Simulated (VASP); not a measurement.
# Co (P6_3/mmc) in VASP: a series of runs

Runs on Co. Level: r2SCAN. Tasks: single point.

All numbers are computed with VASP 6.6.1; they aren't measurements. Logs are shortened: lines on timing, memory, paths and dates and some standing lists are left out, and cuts for length are marked.

### Step 1. The cell of the first run

It takes space group P6_3/mmc (No. 194, hexagonal). Conventional cell: a = 2.427 Å, b = 2.427 Å, c = 3.913 Å, α = 90.00°, β = 90.00°, γ = 120.00°. Co (site symmetry -6m2) has 12 Co at 2.41 to 2.43 Å within 3.2 Å.

### Step 2. Single point, r2SCAN

Contents of POSCAR:

```
Co
1.0
    2.4271453510      0.0000000000      0.0000000000
   -1.2135726755      2.1019695327      0.0000000000
    0.0000000000      0.0000000000      3.9126468255
Co
2
Direct
    0.3333333333      0.6666666667      0.2500000000
    0.6666666667      0.3333333333      0.7500000000
```

Contents of INCAR.step1:

```
PREC = Accurate ; ENCUT = 520
ISMEAR = -1 ; SIGMA = 0.1
LREAL = False ; LASPH = True
NELM = 80 ; NBANDS = 16
GGA = PE ; ALGO = Normal
EDIFF = 1E-4 ; LWAVE = True
LCHARG = False
```

Contents of INCAR.step2:

```
PREC = Accurate ; ENCUT = 520
EDIFF = 1E-6 ; ISMEAR = -1
SIGMA = 0.1 ; LREAL = False
LASPH = True ; NELM = 80
ALGO = Normal ; ISIF = 2
LWAVE = False ; LCHARG = True
METAGGA = R2SCAN ; LMIXTAU = True
LELF = True ; LVHAR = True
NBANDS = 16 ; ISTART = 1
```

Contents of KPOINTS:

```
regular mesh
0
Gamma
  8 8 4
```

Potentials or basis: VASP PAW PBE potentials, release 64 (Co).

The run is started by

```sh
$ cat potpaw_PBE.64/Co/POTCAR > POTCAR
$ cp INCAR.step1 INCAR
$ mpirun -np 1 vasp_std > vasp.out
$ cp INCAR.step2 INCAR
$ mpirun -np 1 vasp_std > vasp.out
```

OUTCAR:

```text
PREC = Accurate
   ENCUT = 520
   EDIFF = 1E-6
   ISMEAR = -1
   LREAL = False
   LASPH = True
   NELM = 80
   ISIF = 2
   METAGGA = R2SCAN
   ISTART = 1

 ion  position               nearest neighbor table
   1  0.333  0.667  0.250-   2 2.41   2 2.41   2 2.41   2 2.41   2 2.41   2 2.41
   2  0.667  0.333  0.750-   1 2.41   1 2.41   1 2.41   1 2.41   1 2.41   1 2.41

  LATTYP: Found a hexagonal cell.
 ALAT       =     2.4271453510
 C/A-ratio  =     1.6120364707

  Lattice vectors:

 A1 = (   2.4271453510,   0.0000000000,   0.0000000000)
 A2 = (  -1.2135726755,   2.1019695327,   0.0000000000)
 A3 = (   0.0000000000,   0.0000000000,   3.9126468255)

Analysis of symmetry for initial positions (statically):
=====================================================================
 Subroutine PRICEL returns:
 Original cell was already a primitive cell.

 Routine SETGRP: Setting up the symmetry group for a
 hexagonal supercell.

 Subroutine GETGRP returns: Found 24 space group operations
 (whereof 12 operations were pure point group operations)
 out of a pool of 24 trial point group operations.

The static configuration has the point symmetry D_3d.
 The point group associated with its full space group is D_6h.

Analysis of symmetry for dynamics (positions and initial velocities):
=====================================================================
 Subroutine PRICEL returns:
 Original cell was already a primitive cell.

 Routine SETGRP: Setting up the symmetry group for a
 hexagonal supercell.

 Subroutine GETGRP returns: Found 24 space group operations
 (whereof 12 operations were pure point group operations)
 out of a pool of 24 trial point group operations.

The dynamic configuration has the point symmetry D_3d.
 The point group associated with its full space group is D_6h.

 Subroutine INISYM returns: Found 24 space group operations
 (whereof 12 operations are pure point group operations),
 and found     1 'primitive' translations

----------------------------------------------------------------------------------------

                                     Primitive cell

  volume of cell :      19.9615

  direct lattice vectors                    reciprocal lattice vectors
     2.427145351  0.000000000  0.000000000     0.412006640  0.237872144  0.000000000
    -1.213572676  2.101969533  0.000000000     0.000000000  0.475744289  0.000000000
     0.000000000  0.000000000  3.912646825     0.000000000  0.000000000  0.255581463

  length of vectors
     2.427145351  2.427145351  3.912646825     0.475744289  0.475744289  0.255581463

  position of ions in fractional coordinates (direct lattice)
     0.333333333  0.666666667  0.250000000
     0.666666667  0.333333333  0.750000000

  ion indices of the primitive-cell ions
   primitive index   ion index
                 1           1
                 2           2

----------------------------------------------------------------------------------------

 KPOINTS: regular mesh

Automatic generation of k-mesh.
 Grid dimensions read from file:
 generate k-points for:    8    8    4

 Generating k-lattice:

  Cartesian coordinates                     Fractional coordinates (reciprocal lattice)
     0.051500830  0.029734018  0.000000000     0.125000000  0.000000000  0.000000000
     0.000000000  0.059468036  0.000000000     0.000000000  0.125000000  0.000000000
     0.000000000  0.000000000  0.063895366     0.000000000  0.000000000  0.250000000

  Length of vectors
     0.059468036  0.059468036  0.063895366

  Shift w.r.t. Gamma in fractional coordinates (k-lattice)
     0.000000000  0.000000000  0.000000000

 Subroutine IBZKPT returns following result:
 ===========================================

 Found     30 irreducible k-points:

 Following reciprocal coordinates:
            Coordinates               Weight
  0.000000  0.000000  0.000000      1.000000
  0.125000  0.000000  0.000000      6.000000
  0.250000  0.000000  0.000000      6.000000
  0.375000 -0.000000  0.000000      6.000000
  0.500000  0.000000  0.000000      3.000000
  0.125000  0.125000  0.000000      6.000000
[... 16 lines left out ...]
  0.250000  0.000000  0.500000      6.000000
  0.375000 -0.000000  0.500000      6.000000
 [... further k-points ...]
   k-points           NKPTS =     30   k-points in BZ     NKDIM =     30   number of bands    NBANDS=     16
   number of dos      NEDOS =    301   number of ions     NIONS =      2
   total plane-waves  NPLWV =   9720
   dimension x,y,z NGX =    18 NGY =   18 NGZ =   30
   dimension x,y,z NGXF=    36 NGYF=   36 NGZF=   60
   ions per type =               2
   NGX,Y,Z   is equivalent  to a cutoff of  12.33, 12.33, 12.75 a.u.
   NGXF,Y,Z  is equivalent  to a cutoff of  24.66, 24.66, 25.49 a.u.
 SYSTEM =  unknown system
   PREC   = accura    normal or accurate (medium, high low for compatibility)
   ISTART =      1    job   : 0-new  1-cont  2-samecut
   ICHARG =      0    charge: 1-file 2-atom 10-const
   ISPIN  =      1    spin polarized calculation?
   LNONCOLLINEAR =      F non collinear calculations
   LSORBIT =      F    spin-orbit coupling
   LASPH  =      T    aspherical Exc in radial PAW
   ENCUT  =  520.0 eV  38.22 Ry    6.18 a.u.   4.51  4.51  7.27*2*pi/ulx,y,z
   NELM   =     80;   NELMIN=  2; NELMDL=  0     # of ELM steps
   EDIFF  = 0.1E-05   stopping-criterion for ELM
   LREAL  =      F    real-space projection
   EDIFFG = 0.1E-04   stopping-criterion for IOM
   NSW    =      0    number of steps for IOM
   IBRION =     -1    ionic relax: 0-MD 1-quasi-New 2-CG
   NFREE  =      0    steps in history (QN), initial steepest desc. (CG)
   ISIF   =      2    stress and relaxation
   ISYM   =      2    0-nonsym 1-usesym 2-fastsym
   POTIM  = 0.5000    time-step for ionic-motion
   TEBEG  =    0.0;   TEEND  =   0.0 temperature during run
   PSTRESS=    0.0 pullay stress
   NELECT =      18.0000    total number of electrons
   NUPDOWN=      -1.0000    fix difference up-down
   EMIN   =  10.00;   EMAX   =-10.00  energy-range for DOS
   EFERMI =   0.00;   METHOD = LEGACY
   ISMEAR =    -1;   SIGMA  =   0.10  broadening in eV -4-tet -1-fermi 0-gaus
   EFERMI_NEDOS =   21; number of points for ismear=-14 and -15
   IALGO  =     38    algorithm
   IMIX   =      4    mixing-type and parameters
     AMIX     =   0.40;   BMIX     =  1.00
     AMIX_MAG =   1.60;   BMIX_MAG =  1.00
  volume/ion in A,a.u.               =       9.98        67.35
  Fermi-wavevector in a.u.,A,eV,Ry     =   1.581617  2.988823 34.035151  2.501513
  Thomas-Fermi vector in A             =   2.681665
   LORBIT       =      0    0 simple, 1 ext, 2 COOP (PROOUT), +10 PAW based schemes
   METAGGA = R2SCAN    functional components
   LHFCALC =     F    Hartree Fock is set to
   AEXX    =    0.0000 exact exchange contribution
   IVDW    =     0    specifies the selected vdW correction
   LEPSILON=     F    determine dielectric tensor
   LRPA    =     F    only Hartree local field effects (RPA)
 non-spin polarized calculation
  energy-cutoff  :      520.00
  volume of cell :       19.96
 maximum number of plane-waves:       555
   NGX =  9   NGY =  9   NGZ = 15

 number of electron      17.9999995 magnetization

 Free energy of the ion-electron system (eV)
  ---------------------------------------------------
  ext. energy  EPLUGINS =         0.00000000
  ---------------------------------------------------
  free energy    TOTEN  =       -25.48871899 eV

  energy without entropy =      -25.32018666  energy(sigma->0) =      -25.40445282

 E-fermi :  11.2659     XC(G=0): -15.1900

 val. band max:       11.2587164138   @ k =   0.3750   0.2500   0.2500
 cond. band min:      11.2700455063   @ k =   0.3750   0.1250   0.0000
 fundamental gap:      0.0113290925
 Fermi energy:        11.2658621704

 k-point     1 :       0.0000    0.0000    0.0000
  band No.  band energies     occupation
      1       1.4568      2.00000
      2       5.9865      2.00000
      3       9.2289      2.00000
      4       9.2294      2.00000
      5       9.2295      2.00000
      6       9.6242      2.00000
[... 8 lines left out ...]
     15      38.4338      0.00000
     16      38.7003      0.00000

 k-point     2 :       0.1250    0.0000    0.0000
  band No.  band energies     occupation
      1       2.0575      2.00000
      2       6.3525      2.00000
      3       8.7558      2.00000
      4       9.2321      2.00000
      5       9.4388      2.00000
      6       9.5317      2.00000
[... 8 lines left out ...]
     15      34.9137      0.00000
     16      35.2147      0.00000

 k-point     3 :       0.2500    0.0000    0.0000
  band No.  band energies     occupation
      1       3.6944      2.00000
      2       6.9514      2.00000
      3       7.8831      2.00000
      4       8.2955      2.00000
      5       9.2159      2.00000
      6       9.4571      2.00000
[... 8 lines left out ...]
     15      31.3341      0.00000
     16      33.1921      0.00000

 k-point     4 :       0.3750   -0.0000    0.0000
  band No.  band energies     occupation
      1       5.6071      2.00000
      2       6.7837      2.00000
      3       7.0681      2.00000
      4       8.4123      2.00000
      5       9.1321      2.00000
      6       9.3498      2.00000
[... 8 lines left out ...]
     15      28.4508      0.00000
     16      28.7963      0.00000

 k-point     5 :       0.5000    0.0000    0.0000
  band No.  band energies     occupation
      1       6.4197      2.00000
      2       6.4755      2.00000
      3       6.7983      2.00000
      4       8.8075      2.00000
      5       9.0078      2.00000
      6       9.2274      2.00000
[... 8 lines left out ...]
     15      25.4489      0.00000
     16      27.2544      0.00000

 k-point     6 :       0.1250    0.1250    0.0000
  band No.  band energies     occupation
      1       3.1873      2.00000
      2       6.9039      2.00000
      3       8.2382      2.00000
      4       8.2725      2.00000
      5       9.2878      2.00000
      6       9.3688      2.00000
[... 8 lines left out ...]
     15      29.1271      0.00000
     16      35.5115      0.00000

 k-point     7 :       0.2500    0.1250    0.0000
  band No.  band energies     occupation
      1       5.0727      2.00000
      2       7.1763      2.00000
      3       7.3747      2.00000
      4       7.9585      2.00000
      5       9.0035      2.00000
      6       9.3374      2.00000
[... 8 lines left out ...]
     15      26.4057      0.00000
     16      30.9718      0.00000

 k-point     8 :       0.3750    0.1250    0.0000
  band No.  band energies     occupation
      1       6.4817      2.00000
      2       6.8366      2.00000
      3       6.9253      2.00000
      4       8.3189      2.00000
      5       8.8976      2.00000
      6       9.2326      2.00000
[... 8 lines left out ...]
     15      24.8401      0.00000
     16      26.7733      0.00000

 k-point     9 :       0.2500    0.2500    0.0000
  band No.  band energies     occupation
      1       6.6746      2.00000
      2       7.0759      2.00000
      3       7.4808      2.00000
      4       7.4871      2.00000
      5       8.7314      2.00000
      6       9.2736      2.00000
[... 8 lines left out ...]
     15      23.4331      0.00000
     16      29.5075      0.00000
[... 172 lines left out ...]
 k-point    19 :       0.2500    0.2500    0.2500
  band No.  band energies     occupation
      1       6.7298      2.00000
      2       6.9733      2.00000
      3       7.6259      2.00000
      4       7.9060      2.00000
      5       8.9067      2.00000
      6       8.9313      2.00000
[... 8 lines left out ...]
     15      25.3690      0.00000
     16      27.0920      0.00000

 k-point    20 :       0.3750    0.2500    0.2500
  band No.  band energies     occupation
      1       6.8957      2.00000
      2       7.4776      2.00000
      3       7.6124      2.00000
      4       7.6915      2.00000
      5       8.6597      2.00000
      6       8.9749      2.00000
[... 8 lines left out ...]
     15      23.0314      0.00000
     16      26.0680      0.00000

 k-point    21 :       0.0000    0.0000    0.5000
  band No.  band energies     occupation
      1       3.9766      2.00000
      2       3.9766      2.00000
      3       8.7261      2.00000
      4       8.7261      2.00000
      5       9.1428      2.00000
      6       9.1428      2.00000
[... 8 lines left out ...]
     15      35.7138      0.00000
     16      35.7138      0.00000

 k-point    22 :       0.1250    0.0000    0.5000
  band No.  band energies     occupation
      1       4.4796      2.00000
      2       4.4796      2.00000
      3       8.4291      2.00000
      4       8.4291      2.00000
      5       9.1147      2.00000
      6       9.1147      2.00000
[... 8 lines left out ...]
     15      33.1673      0.00000
     16      33.1673      0.00000

 k-point    23 :       0.2500    0.0000    0.5000
  band No.  band energies     occupation
      1       5.5949      2.00000
      2       5.5949      2.00000
      3       8.0907      2.00000
      4       8.0907      2.00000
      5       9.0757      2.00000
      6       9.0757      2.00000
[... 8 lines left out ...]
     15      30.0205      0.00000
     16      30.0205      0.00000

 k-point    24 :       0.3750   -0.0000    0.5000
  band No.  band energies     occupation
      1       6.1341      2.00000
      2       6.1341      2.00000
      3       7.8573      2.00000
      4       7.8573      2.00000
      5      10.1086      1.99998
      6      10.1086      1.99998
[... 8 lines left out ...]
     15      31.6575      0.00000
     16      31.6575      0.00000

 [... further k-points ...]
[... 5 lines left out ...]
  --------------------------------------------------------------------------------------
  -------------------------------------------------------------------------------------
  Total        0.0352964      0.0352964      0.0101112      0.0000000      0.0000000      0.0000000
  in kB        2.8330070      2.8330070      0.8115565      0.0000000      0.0000000      0.0000000
  external PRESSURE =       2.1591901 kB  Pullay stress =       0.0000000 kB

 VOLUME and BASIS-vectors are now :
 -----------------------------------------------------------------------------
  energy-cutoff  :      520.00
  volume of cell :       19.96
      direct lattice vectors                 reciprocal lattice vectors
     2.427145351  0.000000000  0.000000000     0.412006640  0.237872144  0.000000000
    -1.213572676  2.101969533  0.000000000     0.000000000  0.475744289  0.000000000
     0.000000000  0.000000000  3.912646825     0.000000000  0.000000000  0.255581463

 POSITION                                       TOTAL-FORCE (eV/Angst)
 -----------------------------------------------------------------------------------
     -0.00000      1.40131      0.97816         0.000000      0.000000      0.000000
      1.21357      0.70066      2.93449        -0.000000     -0.000000      0.000000
 -----------------------------------------------------------------------------------
    total drift:                                0.000000     -0.000000     -0.000000

  FREE ENERGIE OF THE ION-ELECTRON SYSTEM (eV)
  ---------------------------------------------------
  free  energy   TOTEN  =       -25.4887189851 eV

  energy  without entropy=      -25.3201866579  energy(sigma->0) =      -25.40445282
```

Run time: 30 s. Hardware: 1 thread of Intel Xeon Platinum 8375C at 2.90GHz (Ice Lake), shared host; peak memory 0.13 GiB.

What came out:

```
Free energy            : -25.4887 eV
Pressure               : 0.2 GPa
Band gap on the k mesh : zero (band 9 reaches 11.65 eV, above the bottom of band 10 at 9.99 eV)
```

Caveat: the k points lie up to 0.40 Å⁻¹ apart; the PAW data sets were made with another functional, which shifts forces and pressure a little; the run has no spin polarisation. Spin polarisation is off, so any magnetic state and its effect on volume and gap are missing.

### Step 3. Single point, r2SCAN

Contents of POSCAR:

```
Co
1.0
    2.4271453497      0.0000000000      0.0000000000
   -1.2135726748      2.1019695315      0.0000000000
    0.0000000000      0.0000000000      3.9126468217
Co
2
Direct
    0.3333333333      0.6666666667      0.2500000000
    0.6666666667      0.3333333333      0.7500000000
```

Contents of INCAR.step1:

```
SYSTEM = Co
PREC = Accurate
ENCUT = 520
ISMEAR = -1
SIGMA = 0.1
LREAL = .False.
LASPH = .True.
NELM = 80
NBANDS = 16
GGA = PE
ALGO = Normal
EDIFF = 1E-4
LWAVE = .True.
LCHARG = .False.
```

Contents of INCAR.step2:

```
SYSTEM = Co
PREC = Accurate
ENCUT = 520
EDIFF = 1E-6
ISMEAR = -1
SIGMA = 0.1
LREAL = .False.
LASPH = .True.
NELM = 80
ALGO = Normal
ISIF = 2
LWAVE = .False.
LCHARG = .True.
METAGGA = R2SCAN
LMIXTAU = .True.
LELF = .True.
LVHAR = .True.
NBANDS = 16
ISTART = 1
```

Contents of KPOINTS:

```
regular mesh
0
Gamma
  14 14 8
  0 0 0
```

Potentials or basis: VASP PAW PBE potentials, release 64 (Co).

The run is started by

```sh
$ cat potpaw_PBE.64/Co/POTCAR > POTCAR
$ cp INCAR.step1 INCAR
$ mpirun -np 1 vasp_std > vasp.out
$ cp INCAR.step2 INCAR
$ mpirun -np 1 vasp_std > vasp.out
```

It took 1.9 min on 1 thread of Intel Xeon 6975P-C, shared host; peak memory 0.16 GiB.

The run converged. Its results:

- Free energy: -25.4930 eV
- Pressure: 0.2 GPa
- Band gap on the k mesh: zero (band 9 reaches 11.66 eV, above the bottom of band 10 at 9.98 eV)

Levels at points of the mesh, in eV from the Fermi level:
```tsv
k point	band 6	band 7	band 8	band 9	band 10	band 11	band 12	band 13
(0.00, 0.00, 0.00)	-1.64	-1.64	-1.24	-1.24	-0.16	0.11	0.11	7.94
(0.50, 0.00, 0.00)	-2.04	-1.58	0.28	0.39	0.46	2.10	4.33	11.01
(0.00, 0.00, 0.50)	-2.12	-2.12	-2.12	-0.26	-0.26	-0.26	-0.26	16.91
(0.50, 0.00, 0.50)	-1.09	-0.40	-0.40	0.39	0.39	2.02	2.02	8.78
```

Caveat: the PAW data sets were made with another functional, which shifts forces and pressure a little; the run has no spin polarisation.
